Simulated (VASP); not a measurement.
# Pb (R-3m) in VASP: notebook

Pb is run at these levels: PBEsol; tasks: single point.

All numbers are computed with VASP 6.6.1; they aren't measurements. Logs are shortened: lines on timing, memory, paths and dates and some standing lists are left out, and cuts for length are marked.

## (1) The cell of the first run

Symmetry: R-3m, No. 166, trigonal system. The conventional cell has a = 8.129 Å, b = 8.129 Å, c = 20.794 Å, α = 90.00°, β = 90.00°, γ = 120.00°. Pb (site symmetry m) has 6 Pb at 2.76 to 2.99 Å within 3.6 Å. Within 3.9 Å of Pb (site symmetry m) lie 7 Pb at 2.95 to 3.33 Å.

## (2) Single point, PBEsol

Contents of INCAR:

```
SYSTEM = Pb
  PREC = Accurate
  ENCUT = 520
  EDIFF = 1E-6
  ISMEAR = 0
  SIGMA = 0.1
  LREAL = .False.
  LASPH = .True.
  NELM = 100
  ALGO = Fast
  ISIF = 2
  LWAVE = .False.
  LCHARG = .False.
  GGA = PS
  NBANDS = 96
```

Contents of KPOINTS:

```
Automatic mesh
0
Gamma
  3 3 3
  0 0 0
```

Contents of POSCAR:

```
Pb
1.0
    4.0642957108      2.3465222228      6.9312586920
   -4.0642957108      2.3465222228      6.9312586920
    0.0000000000     -4.6930444453      6.9312586920
Pb
12
Direct
    0.0101900000      0.6536100000      0.0101900000
    0.0101900000      0.0101900000      0.6536100000
    0.6536100000      0.0101900000      0.0101900000
    0.9898100000      0.3463900000      0.9898100000
    0.3463900000      0.9898100000      0.9898100000
    0.9898100000      0.9898100000      0.3463900000
    0.2211800000      0.6306000000      0.2211800000
    0.2211800000      0.2211800000      0.6306000000
    0.6306000000      0.2211800000      0.2211800000
    0.7788200000      0.3694000000      0.7788200000
    0.3694000000      0.7788200000      0.7788200000
    0.7788200000      0.7788200000      0.3694000000
```

Potentials or basis: VASP PAW PBE potentials, release 64 (Pb_d).

On the command line:

```console
$ cat potpaw_PBE.64/Pb_d/POTCAR > POTCAR
$ mpirun -np 1 vasp_std > vasp.out
```

OUTCAR:

```text
SYSTEM = Pb
   PREC = Accurate
   ENCUT = 520
   EDIFF = 1E-6
   ISMEAR = 0
   LREAL = .False.
   LASPH = .True.
   NELM = 100
   ISIF = 2
   GGA = PS

 ion  position               nearest neighbor table
   1  0.010  0.654  0.010-   4 2.76   3 2.90   2 2.90   7 2.98  12 2.99  11 2.99
   2  0.010  0.010  0.654-   6 2.76   3 2.90   1 2.90   8 2.98  10 2.99  11 2.99
   3  0.654  0.010  0.010-   5 2.76   1 2.90   2 2.90   9 2.98  12 2.99  10 2.99
   4  0.990  0.346  0.990-   1 2.76   5 2.90   6 2.90  10 2.98   8 2.99   9 2.99
   5  0.346  0.990  0.990-   3 2.76   4 2.90   6 2.90  11 2.98   8 2.99   7 2.99
   6  0.990  0.990  0.346-   2 2.76   4 2.90   5 2.90  12 2.98   9 2.99   7 2.99
   7  0.221  0.631  0.221-  11 2.95  12 2.95   1 2.98   6 2.99   5 2.99   9 3.33   8 3.33
   8  0.221  0.221  0.631-  10 2.95  11 2.95   2 2.98   4 2.99   5 2.99   7 3.33   9 3.33
   9  0.631  0.221  0.221-  10 2.95  12 2.95   3 2.98   6 2.99   4 2.99   7 3.33   8 3.33
  10  0.779  0.369  0.779-   9 2.95   8 2.95   4 2.98   2 2.99   3 2.99  11 3.33  12 3.33
  11  0.369  0.779  0.779-   7 2.95   8 2.95   5 2.98   2 2.99   1 2.99  10 3.33  12 3.33
  12  0.779  0.779  0.369-   7 2.95   9 2.95   6 2.98   3 2.99   1 2.99  10 3.33  11 3.33

  LATTYP: Found a trigonal (rhomboedric) cell.
 ALAT       =     8.3706041133
 COS(alpha) =     0.5284942553

  Lattice vectors:

 A1 = (   4.0642957108,   2.3465222228,   6.9312586920)
 A2 = (  -4.0642957108,   2.3465222228,   6.9312586920)
 A3 = (   0.0000000000,  -4.6930444453,   6.9312586920)

Analysis of symmetry for initial positions (statically):
=====================================================================
 Subroutine PRICEL returns:
 Original cell was already a primitive cell.

 Routine SETGRP: Setting up the symmetry group for a
 trigonal (rhombohedral) supercell.

 Subroutine GETGRP returns: Found 12 space group operations
 (whereof 12 operations were pure point group operations)
 out of a pool of 12 trial point group operations.

The static configuration has the point symmetry D_3d.

Analysis of symmetry for dynamics (positions and initial velocities):
=====================================================================
 Subroutine PRICEL returns:
 Original cell was already a primitive cell.

 Routine SETGRP: Setting up the symmetry group for a
 trigonal (rhombohedral) supercell.

 Subroutine GETGRP returns: Found 12 space group operations
 (whereof 12 operations were pure point group operations)
 out of a pool of 12 trial point group operations.

The dynamic configuration has the point symmetry D_3d.

 Subroutine INISYM returns: Found 12 space group operations
 (whereof 12 operations are pure point group operations),
 and found     1 'primitive' translations

----------------------------------------------------------------------------------------

                                     Primitive cell

  volume of cell :     396.6188

  direct lattice vectors                    reciprocal lattice vectors
     4.064295711  2.346522223  6.931258692     0.123022545  0.071027099  0.048091313
    -4.064295711  2.346522223  6.931258692    -0.123022545  0.071027099  0.048091313
     0.000000000 -4.693044445  6.931258692     0.000000000 -0.142054198  0.048091313

  length of vectors
     8.370604113  8.370604113  8.370604113     0.149973897  0.149973897  0.149973897

  position of ions in fractional coordinates (direct lattice)
     0.010190000  0.653610000  0.010190000
     0.010190000  0.010190000  0.653610000
     0.653610000  0.010190000  0.010190000
     0.989810000  0.346390000  0.989810000
     0.346390000  0.989810000  0.989810000
     0.989810000  0.989810000  0.346390000
     0.221180000  0.630600000  0.221180000
     0.221180000  0.221180000  0.630600000
     0.630600000  0.221180000  0.221180000
     0.778820000  0.369400000  0.778820000
     0.369400000  0.778820000  0.778820000
     0.778820000  0.778820000  0.369400000

  ion indices of the primitive-cell ions
   primitive index   ion index
                 1           1
                 2           2
                 3           3
                 4           4
                 5           5
                 6           6
                 7           7
                 8           8
                 9           9
                10          10
                11          11
                12          12

----------------------------------------------------------------------------------------

 KPOINTS: Automatic mesh

Automatic generation of k-mesh.
 Grid dimensions read from file:
 generate k-points for:    3    3    3

 Generating k-lattice:

  Cartesian coordinates                     Fractional coordinates (reciprocal lattice)
     0.041007515  0.023675700  0.016030438     0.333333333  0.000000000  0.000000000
    -0.041007515  0.023675700  0.016030438     0.000000000  0.333333333  0.000000000
     0.000000000 -0.047351399  0.016030438     0.000000000  0.000000000  0.333333333

  Length of vectors
     0.049991299  0.049991299  0.049991299

  Shift w.r.t. Gamma in fractional coordinates (k-lattice)
     0.000000000  0.000000000  0.000000000

 Subroutine IBZKPT returns following result:
 ===========================================

 Found      6 irreducible k-points:

 Following reciprocal coordinates:
            Coordinates               Weight
  0.000000  0.000000  0.000000      1.000000
  0.333333  0.000000  0.000000      6.000000
  0.333333  0.333333  0.000000      6.000000
 -0.333333  0.333333  0.000000      6.000000
  0.333333  0.333333  0.333333      2.000000
 -0.333333  0.333333  0.333333      6.000000
   k-points           NKPTS =      6   k-points in BZ     NKDIM =      6   number of bands    NBANDS=     96
   number of dos      NEDOS =    301   number of ions     NIONS =     12
   total plane-waves  NPLWV = 262144
   dimension x,y,z NGX =    64 NGY =   64 NGZ =   64
   dimension x,y,z NGXF=   128 NGYF=  128 NGZF=  128
   ions per type =              12
   NGX,Y,Z   is equivalent  to a cutoff of  12.71, 12.71, 12.71 a.u.
   NGXF,Y,Z  is equivalent  to a cutoff of  25.42, 25.42, 25.42 a.u.
 SYSTEM =  Pb
   PREC   = accura    normal or accurate (medium, high low for compatibility)
   ISTART =      0    job   : 0-new  1-cont  2-samecut
   ICHARG =      2    charge: 1-file 2-atom 10-const
   ISPIN  =      1    spin polarized calculation?
   LNONCOLLINEAR =      F non collinear calculations
   LSORBIT =      F    spin-orbit coupling
   LASPH  =      T    aspherical Exc in radial PAW
   ENCUT  =  520.0 eV  38.22 Ry    6.18 a.u.  15.56 15.56 15.56*2*pi/ulx,y,z
   NELM   =    100;   NELMIN=  2; NELMDL= -5     # of ELM steps
   EDIFF  = 0.1E-05   stopping-criterion for ELM
   LREAL  =      F    real-space projection
[... 7 lines left out ...]
   TEBEG  =    0.0;   TEEND  =   0.0 temperature during run
   PSTRESS=    0.0 pullay stress
   NELECT =     168.0000    total number of electrons
   NUPDOWN=      -1.0000    fix difference up-down
   EMIN   =  10.00;   EMAX   =-10.00  energy-range for DOS
   EFERMI =   0.00;   METHOD = LEGACY
   ISMEAR =     0;   SIGMA  =   0.10  broadening in eV -4-tet -1-fermi 0-gaus
   EFERMI_NEDOS =   21; number of points for ismear=-14 and -15
   IALGO  =     68    algorithm
   IMIX   =      4    mixing-type and parameters
     AMIX     =   0.40;   BMIX     =  1.00
     AMIX_MAG =   1.60;   BMIX_MAG =  1.00
  volume/ion in A,a.u.               =      33.05       223.04
  Fermi-wavevector in a.u.,A,eV,Ry     =   1.229476  2.323373 20.566728  1.511612
  Thomas-Fermi vector in A             =   2.364362
   LORBIT       =      0    0 simple, 1 ext, 2 COOP (PROOUT), +10 PAW based schemes
   GGA     = PS    functional components
   LHFCALC =     F    Hartree Fock is set to
   AEXX    =    0.0000 exact exchange contribution
   IVDW    =     0    specifies the selected vdW correction
   LEPSILON=     F    determine dielectric tensor
   LRPA    =     F    only Hartree local field effects (RPA)
 non-spin polarized calculation
 RMM-DIIS sequential band-by-band and
 Gauss-broadening in eV      SIGMA  =   0.10
  energy-cutoff  :      520.00
  volume of cell :      396.62
 maximum number of plane-waves:     10687
 NGX is ok and might be reduce to    64

 number of electron     167.9999995 magnetization

 Free energy of the ion-electron system (eV)
  ---------------------------------------------------
  ext. energy  EPLUGINS =         0.00000000
  ---------------------------------------------------
  free energy    TOTEN  =       -40.64818065 eV

  energy without entropy =      -40.63316339  energy(sigma->0) =      -40.64067202

 E-fermi :   6.4185     XC(G=0):  -9.4586

 val. band max:        6.3525601940   @ k =  -0.3333   0.3333   0.0000
 cond. band min:       6.5273319166   @ k =   0.3333   0.3333   0.3333
 fundamental gap:      0.1747717227
 Fermi energy:         6.4184775347

 k-point     1 :       0.0000    0.0000    0.0000
  band No.  band energies     occupation
      1     -11.6591      2.00000
      2     -11.6018      2.00000
      3     -11.5125      2.00000
      4     -11.5125      2.00000
      5     -11.4559      2.00000
      6     -11.4559      2.00000
[... 88 lines left out ...]
     95       9.2725      0.00000
     96       9.3381      0.00000

 k-point     2 :       0.3333    0.0000    0.0000
  band No.  band energies     occupation
      1     -11.6203      2.00000
      2     -11.5731      2.00000
      3     -11.5180      2.00000
      4     -11.4886      2.00000
      5     -11.4799      2.00000
      6     -11.4510      2.00000
[... 88 lines left out ...]
     95       9.1773      0.00000
     96       9.2435      0.00000

 k-point     3 :       0.3333    0.3333    0.0000
  band No.  band energies     occupation
      1     -11.6114      2.00000
      2     -11.5529      2.00000
      3     -11.5022      2.00000
      4     -11.4993      2.00000
      5     -11.4874      2.00000
      6     -11.4497      2.00000
[... 88 lines left out ...]
     95       9.3187      0.00000
     96       9.4598      0.00000

 k-point     4 :      -0.3333    0.3333    0.0000
  band No.  band energies     occupation
      1     -11.5705      2.00000
      2     -11.5577      2.00000
      3     -11.5164      2.00000
      4     -11.5091      2.00000
      5     -11.4724      2.00000
      6     -11.4518      2.00000
[... 88 lines left out ...]
     95       9.5791      0.00000
     96      10.1191      0.00000

 k-point     5 :       0.3333    0.3333    0.3333
  band No.  band energies     occupation
      1     -11.6342      2.00000
      2     -11.5712      2.00000
      3     -11.4885      2.00000
      4     -11.4885      2.00000
      5     -11.4679      2.00000
      6     -11.4679      2.00000
[... 88 lines left out ...]
     95       9.1062      0.00000
     96       9.1063      0.00000

 k-point     6 :      -0.3333    0.3333    0.3333
  band No.  band energies     occupation
      1     -11.5960      2.00000
      2     -11.5407      2.00000
      3     -11.5211      2.00000
      4     -11.4739      2.00000
      5     -11.4724      2.00000
      6     -11.4456      2.00000
[... 88 lines left out ...]
     95       9.7024      0.00000
     96       9.8685      0.00000

------------------------ aborting loop because EDIFF is reached ----------------------------------------

  FORCE on cell =-STRESS in cart. coord.  units (eV):
  Direction    XX          YY          ZZ          XY          YZ          ZX
  --------------------------------------------------------------------------------------
  -------------------------------------------------------------------------------------
  Total       34.2080366     34.2080366     41.4157058     -0.0000000      0.0000000     -0.0000000
  in kB      138.1864313    138.1864313    167.3024574     -0.0000000      0.0000000     -0.0000000
  external PRESSURE =     147.8917733 kB  Pullay stress =       0.0000000 kB

 VOLUME and BASIS-vectors are now :
 -----------------------------------------------------------------------------
  energy-cutoff  :      520.00
  volume of cell :      396.62
      direct lattice vectors                 reciprocal lattice vectors
     4.064295711  2.346522223  6.931258692     0.123022545  0.071027099  0.048091313
    -4.064295711  2.346522223  6.931258692    -0.123022545  0.071027099  0.048091313
     0.000000000 -4.693044445  6.931258692     0.000000000 -0.142054198  0.048091313

 POSITION                                       TOTAL-FORCE (eV/Angst)
 -----------------------------------------------------------------------------------
     -2.61505      1.50980      4.67160         0.906450     -0.523339     -0.139886
      0.00000     -3.01960      4.67160         0.000000      1.046678     -0.139886
      2.61505      1.50980      4.67160        -0.906450     -0.523339     -0.139886
      2.61505     -1.50980     16.12218        -0.906450      0.523339      0.139886
     -2.61505     -1.50980     16.12218         0.906450      0.523339      0.139886
      0.00000      3.01960     16.12218         0.000000     -1.046678      0.139886
     -1.66400      0.96071      7.43696         2.002367     -1.156067      0.660427
      0.00000     -1.92143      7.43696         0.000000      2.312134      0.660427
      1.66400      0.96071      7.43696        -2.002367     -1.156067      0.660427
      1.66400     -0.96071     13.35681        -2.002367      1.156067     -0.660427
     -1.66400     -0.96071     13.35681         2.002367      1.156067     -0.660427
      0.00000      1.92143     13.35681         0.000000     -2.312134     -0.660427
 -----------------------------------------------------------------------------------
    total drift:                                0.000000      0.000000     -0.000000

  FREE ENERGIE OF THE ION-ELECTRON SYSTEM (eV)
  ---------------------------------------------------
  free  energy   TOTEN  =       -40.6481806493 eV

  energy  without entropy=      -40.6331633906  energy(sigma->0) =      -40.64067202
```

Run time: 5.3 min. Hardware: 1 thread of Intel Xeon 6975P-C (Granite Rapids), shared host; peak memory 0.63 GiB.

Results:

```yaml
Free_energy: -40.6482 eV
Pressure: 14.8 GPa
Largest_force: 2.405 eV/Å
Band_gap_on_the_k_mesh: zero (bands 84 and 85 overlap by 0.78 eV)
```

Forces in eV/Å, atoms in the order of the input:
```
Pb   0.906 -0.523 -0.140
Pb   0.000  1.047 -0.140
Pb  -0.906 -0.523 -0.140
Pb  -0.906  0.523  0.140
Pb   0.906  0.523  0.140
Pb   0.000 -1.047  0.140
Pb   2.002 -1.156  0.660
Pb   0.000  2.312  0.660
Pb  -2.002 -1.156  0.660
Pb  -2.002  1.156 -0.660
Pb   2.002  1.156 -0.660
Pb   0.000 -2.312 -0.660
```

Levels at points of the mesh, in eV from the Fermi level:
| k point | band 81 | band 82 | band 83 | band 84 | band 85 | band 86 | band 87 | band 88 |
| --- | --- | --- | --- | --- | --- | --- | --- | --- |
| (0.00, 0.00, 0.00) | -0.11 | -0.08 | -0.08 | 0.18 | 0.18 | 0.85 | 0.85 | 0.97 |

Caveat: the cell stands under pressure; the PAW data sets were made with another functional, which shifts forces and pressure a little; spin-orbit coupling is left out, which moves the levels of the heavy elements.

## (3) Single point, PBEsol

This run uses another cell than the first one, of 41.69 Å³/atom.

INCAR, as its differences from that of step 2:

```diff
@@ -3,3 +3,3 @@
   ENCUT = 520
-  EDIFF = 1E-6
+  EDIFF = 1E-7
   ISMEAR = 0
@@ -8,3 +8,3 @@
   LASPH = .True.
-  NELM = 100
+  NELM = 80
   ALGO = Fast
```

KPOINTS is that of step 2.

Contents of POSCAR:

```
Pb
1.0
    4.3132046076      2.4902298413      7.7625647701
   -4.3132046076      2.4902298413      7.7625647701
    0.0000000000     -4.9804596825      7.7625647701
Pb
12
Direct
    0.0211513972      0.6466033489      0.0211513972
    0.0211513972      0.0211513972      0.6466033489
    0.6466033489      0.0211513972      0.0211513972
    0.9788486028      0.3533966511      0.9788486028
    0.3533966511      0.9788486028      0.9788486028
    0.9788486028      0.9788486028      0.3533966511
    0.2302816937      0.6166471435      0.2302816937
    0.2302816937      0.2302816937      0.6166471435
    0.6166471435      0.2302816937      0.2302816937
    0.7697183063      0.3833528565      0.7697183063
    0.3833528565      0.7697183063      0.7697183063
    0.7697183063      0.7697183063      0.3833528565
```

Potentials or basis: VASP PAW PBE potentials, release 64 (Pb_d).

On the command line:

```console
$ cat potpaw_PBE.64/Pb_d/POTCAR > POTCAR
$ mpirun -np 1 vasp_std > vasp.out
```

Run time: 8.6 min. Hardware: 1 thread of Intel Xeon 6975P-C (Granite Rapids), shared host; peak memory 0.78 GiB.

It converged, with:

```
Free energy            : -45.4552 eV
Pressure               : 0.0 GPa
Largest force          : 0.011 eV/Å
Band gap on the k mesh : zero (bands 84 and 85 overlap by 0.73 eV)
```

Forces in eV/Å, atoms in the order of the input:
```
Pb   0.009 -0.005 -0.002
Pb   0.000  0.010 -0.002
Pb  -0.009 -0.005 -0.002
Pb  -0.009  0.005  0.002
Pb   0.009  0.005  0.002
Pb   0.000 -0.010  0.002
Pb  -0.006  0.003 -0.008
Pb   0.000 -0.007 -0.008
Pb   0.006  0.003 -0.008
Pb   0.006 -0.003  0.008
Pb  -0.006 -0.003  0.008
Pb   0.000  0.007  0.008
```

Levels at points of the mesh, in eV from the Fermi level:
```csv
k point,band 82,band 83,band 84,band 85,band 86,band 87
"(0.00, 0.00, 0.00)",-0.23,0.09,0.09,0.15,0.28,0.83
```

Caveat: the PAW data sets were made with another functional, which shifts forces and pressure a little; spin-orbit coupling is left out, which moves the levels of the heavy elements.

The gap in the log of VASP goes by the Fermi energy; the results here count the filled bands.